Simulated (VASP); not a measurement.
# Li2S (Fm-3m) in VASP: single point with PBE

Aim: the single point of Li2S with PBE.

Program: VASP 6.6.1. These are calculated values, not measurements. Logs are shortened: lines on timing, memory, paths and dates and some standing lists are left out, and cuts for length are marked.

### 1 The cell of the first run

The structure is cubic, space group Fm-3m (No. 225). Conventional cell: a = 5.706 Å, b = 5.706 Å, c = 5.706 Å, α = 90.00°, β = 90.00°, γ = 90.00°. Within 3.3 Å of Li (site symmetry -43m) lie 4 S at 2.47 Å and 6 Li at 2.85 Å. S (site symmetry m-3m) has 8 Li at 2.47 Å within 3.3 Å.

### 2 Single point, PBE

Contents of INCAR:

```
PREC = Accurate ; ENCUT = 750
EDIFF = 1E-6 ; ISMEAR = 0
SIGMA = 0.02 ; LREAL = F
LASPH = T ; NELM = 120
ALGO = Normal ; ISIF = 2
LWAVE = F ; LCHARG = F
GGA = PE ; NBANDS = 13
GGA_COMPAT = F
```

Contents of KPOINTS:

```
Automatic mesh
0
Gamma
  8 8 8
```

Contents of POSCAR:

```
Li2S
1.0
    0.0000000000      2.8528618697      2.8528618697
    2.8528618697      0.0000000000      2.8528618697
    2.8528618697      2.8528618697      0.0000000000
Li S
2 1
Direct
    0.7500000000      0.7500000000      0.7500000000
    0.2500000000      0.2500000000      0.2500000000
    0.0000000000      0.0000000000      0.0000000000
```

Potentials or basis: VASP PAW PBE potentials, release 64 (Li_sv, S).

On the command line:

```console
cat potpaw_PBE.64/Li_sv/POTCAR potpaw_PBE.64/S/POTCAR > POTCAR
mpirun -np 1 vasp_std > vasp.out
```

OUTCAR:

```text
PREC = Accurate
   ENCUT = 750
   EDIFF = 1E-6
   ISMEAR = 0
   LREAL = F
   LASPH = T
   NELM = 120
   ISIF = 2
   GGA = PE

 ion  position               nearest neighbor table
   1  0.750  0.750  0.750-   3 2.47   3 2.47   3 2.47   3 2.47
   2  0.250  0.250  0.250-   3 2.47   3 2.47   3 2.47   3 2.47
   3  0.000  0.000  0.000-   1 2.47   1 2.47   1 2.47   1 2.47   2 2.47   2 2.47   2 2.47   2 2.47

  LATTYP: Found a face centered cubic cell.
 ALAT       =     5.7057237394

  Lattice vectors:

 A1 = (   0.0000000000,   2.8528618697,   2.8528618697)
 A2 = (   2.8528618697,   0.0000000000,   2.8528618697)
 A3 = (   2.8528618697,   2.8528618697,   0.0000000000)

Analysis of symmetry for initial positions (statically):
=====================================================================
 Subroutine PRICEL returns:
 Original cell was already a primitive cell.

 Routine SETGRP: Setting up the symmetry group for a
 face centered cubic supercell.

 Subroutine GETGRP returns: Found 48 space group operations
 (whereof 48 operations were pure point group operations)
 out of a pool of 48 trial point group operations.

The static configuration has the point symmetry O_h .

Analysis of symmetry for dynamics (positions and initial velocities):
=====================================================================
 Subroutine PRICEL returns:
 Original cell was already a primitive cell.

 Routine SETGRP: Setting up the symmetry group for a
 face centered cubic supercell.

 Subroutine GETGRP returns: Found 48 space group operations
 (whereof 48 operations were pure point group operations)
 out of a pool of 48 trial point group operations.

The dynamic configuration has the point symmetry O_h .

 Subroutine INISYM returns: Found 48 space group operations
 (whereof 48 operations are pure point group operations),
 and found     1 'primitive' translations

----------------------------------------------------------------------------------------

                                     Primitive cell

  volume of cell :      46.4379

  direct lattice vectors                    reciprocal lattice vectors
     0.000000000  2.852861870  2.852861870    -0.175262604  0.175262604  0.175262604
     2.852861870  0.000000000  2.852861870     0.175262604 -0.175262604  0.175262604
     2.852861870  2.852861870  0.000000000     0.175262604  0.175262604 -0.175262604

  length of vectors
[... 94 lines left out ...]
   PSTRESS=    0.0 pullay stress
   NELECT =      12.0000    total number of electrons
   NUPDOWN=      -1.0000    fix difference up-down
   EMIN   =  10.00;   EMAX   =-10.00  energy-range for DOS
   EFERMI =   0.00;   METHOD = LEGACY
   ISMEAR =     0;   SIGMA  =   0.02  broadening in eV -4-tet -1-fermi 0-gaus
   EFERMI_NEDOS =   21; number of points for ismear=-14 and -15
   IALGO  =     38    algorithm
   IMIX   =      4    mixing-type and parameters
     AMIX     =   0.40;   BMIX     =  1.00
     AMIX_MAG =   1.60;   BMIX_MAG =  1.00
  volume/ion in A,a.u.               =      15.48       104.46
  Fermi-wavevector in a.u.,A,eV,Ry     =   1.042744  1.970501 14.793829  1.087316
  Thomas-Fermi vector in A             =   2.177423
   LORBIT       =      0    0 simple, 1 ext, 2 COOP (PROOUT), +10 PAW based schemes
   GGA     = PE    functional components
   LHFCALC =     F    Hartree Fock is set to
   AEXX    =    0.0000 exact exchange contribution
   IVDW    =     0    specifies the selected vdW correction
   LEPSILON=     F    determine dielectric tensor
   LRPA    =     F    only Hartree local field effects (RPA)
 non-spin polarized calculation
 Gauss-broadening in eV      SIGMA  =   0.02
  energy-cutoff  :      750.00
  volume of cell :       46.44
 maximum number of plane-waves:      2200
   NGX = 17   NGY = 17   NGZ = 17

 number of electron      11.9999999 magnetization

 Free energy of the ion-electron system (eV)
  ---------------------------------------------------
  ext. energy  EPLUGINS =         0.00000000
  ---------------------------------------------------
  free energy    TOTEN  =       -11.99505513 eV

  energy without entropy =      -11.99505513  energy(sigma->0) =      -11.99505513

 E-fermi :   1.5924     XC(G=0):  -8.4924

 val. band max:        1.4378069081   @ k =   0.0000   0.0000   0.0000
 cond. band min:       4.8305614581   @ k =   0.5000   0.5000   0.0000
 fundamental gap:      3.3927545500
 Fermi energy:         1.5923893048

 k-point     1 :       0.0000    0.0000    0.0000
  band No.  band energies     occupation
      1     -42.7410      2.00000
      2     -42.6991      2.00000
      3      -9.5762      2.00000
      4       1.4378      2.00000
      5       1.4378      2.00000
      6       1.4378      2.00000
      7       5.6869      0.00000
      8       7.6663      0.00000
      9       7.6663      0.00000
     10       7.6663      0.00000
     11      12.6071      0.00000
     12      12.6071      0.00000
     13      13.8452      0.00000
[... 354 lines left out ...]
  band No.  band energies     occupation
      1     -42.7191      2.00000
      2     -42.7191      2.00000
      3      -9.0794      2.00000
      4      -1.1259      2.00000
      5       0.2008      2.00000
      6       0.5401      2.00000
      7       7.2967      0.00000
      8       8.0684      0.00000
      9       9.7784      0.00000
     10      10.4148      0.00000
     11      11.7611      0.00000
     12      13.0774      0.00000
     13      14.8024      0.00000

 [... further k-points ...]

------------------------ aborting loop because EDIFF is reached ----------------------------------------

  FORCE on cell =-STRESS in cart. coord.  units (eV):
  Direction    XX          YY          ZZ          XY          YZ          ZX
  --------------------------------------------------------------------------------------
  -------------------------------------------------------------------------------------
  Total       -0.0372973     -0.0372973     -0.0372973      0.0000000      0.0000000      0.0000000
  in kB       -1.2868139     -1.2868139     -1.2868139      0.0000000      0.0000000      0.0000000
  external PRESSURE =      -1.2868139 kB  Pullay stress =       0.0000000 kB

 VOLUME and BASIS-vectors are now :
 -----------------------------------------------------------------------------
  energy-cutoff  :      750.00
  volume of cell :       46.44
      direct lattice vectors                 reciprocal lattice vectors
     0.000000000  2.852861870  2.852861870    -0.175262604  0.175262604  0.175262604
     2.852861870  0.000000000  2.852861870     0.175262604 -0.175262604  0.175262604
     2.852861870  2.852861870  0.000000000     0.175262604  0.175262604 -0.175262604

 POSITION                                       TOTAL-FORCE (eV/Angst)
 -----------------------------------------------------------------------------------
      4.27929      4.27929      4.27929         0.000000      0.000000      0.000000
      1.42643      1.42643      1.42643        -0.000000     -0.000000     -0.000000
      0.00000      0.00000      0.00000        -0.000000     -0.000000      0.000000
 -----------------------------------------------------------------------------------
    total drift:                                0.000000      0.000000      0.000000

  FREE ENERGIE OF THE ION-ELECTRON SYSTEM (eV)
  ---------------------------------------------------
  free  energy   TOTEN  =       -11.9950551349 eV

  energy  without entropy=      -11.9950551349  energy(sigma->0) =      -11.99505513
```

OSZICAR:

```text
N       E                     dE             d eps       ncg     rms          rms(c)
DAV:   1     0.544903962036E+02    0.54490E+02   -0.63488E+03   754   0.114E+03
DAV:   2    -0.412637019632E+01   -0.58617E+02   -0.55363E+02   902   0.230E+02
DAV:   3    -0.121153381358E+02   -0.79890E+01   -0.79324E+01  1462   0.526E+01
DAV:   4    -0.122923825255E+02   -0.17704E+00   -0.17699E+00  1008   0.113E+01
DAV:   5    -0.122983746501E+02   -0.59921E-02   -0.59919E-02  1255   0.151E+00    0.386E+00
DAV:   6    -0.119996777475E+02    0.29870E+00   -0.50780E-01   938   0.284E+00    0.289E+00
DAV:   7    -0.119841495807E+02    0.15528E-01   -0.13629E-01  1034   0.166E+00    0.179E+00
DAV:   8    -0.119954400288E+02   -0.11290E-01   -0.29393E-02   987   0.943E-01    0.760E-01
DAV:   9    -0.119949083414E+02    0.53169E-03   -0.94140E-04  1041   0.185E-01    0.487E-01
DAV:  10    -0.119950845829E+02   -0.17624E-03   -0.16662E-03   834   0.201E-01    0.293E-01
DAV:  11    -0.119950533825E+02    0.31200E-04   -0.10624E-04  1063   0.684E-02    0.108E-01
DAV:  12    -0.119950549650E+02   -0.15825E-05   -0.27787E-06   974   0.131E-02    0.819E-02
DAV:  13    -0.119950550919E+02   -0.12691E-06   -0.13105E-05   947   0.178E-02    0.340E-03
DAV:  14    -0.119950551349E+02   -0.42930E-07   -0.60324E-07   670   0.655E-03
   1 F= -.11995055E+02 E0= -.11995055E+02  d E =-.751379E-30
```

It took 28 s on 1 thread of Intel Xeon Platinum 8375C at 2.90GHz (Ice Lake), shared host; peak memory 0.19 GiB.

What came out:

| Quantity | Value |
| --- | --- |
| Free energy | -11.9951 eV |
| Pressure | -0.1 GPa |
| Band gap on the k mesh | 3.39 eV (least direct gap 4.25 eV) |

Levels at points of the mesh, in eV from the valence-band top:
```csv
k point,band 2,band 3,band 4,band 5,band 6,band 7,band 8,band 9,band 10,band 11
"(0.00, 0.00, 0.00)",-44.14,-11.01,0.00,0.00,0.00,4.25,6.23,6.23,6.23,11.17
"(0.50, 0.00, 0.00)",-44.16,-10.58,-2.86,-0.50,-0.50,6.08,6.57,6.57,8.39,12.77
"(0.50, 0.50, 0.00)",-44.15,-10.46,-2.16,-1.41,-1.41,3.39,7.07,11.06,11.06,12.05
```

A k mesh can miss the band edges.
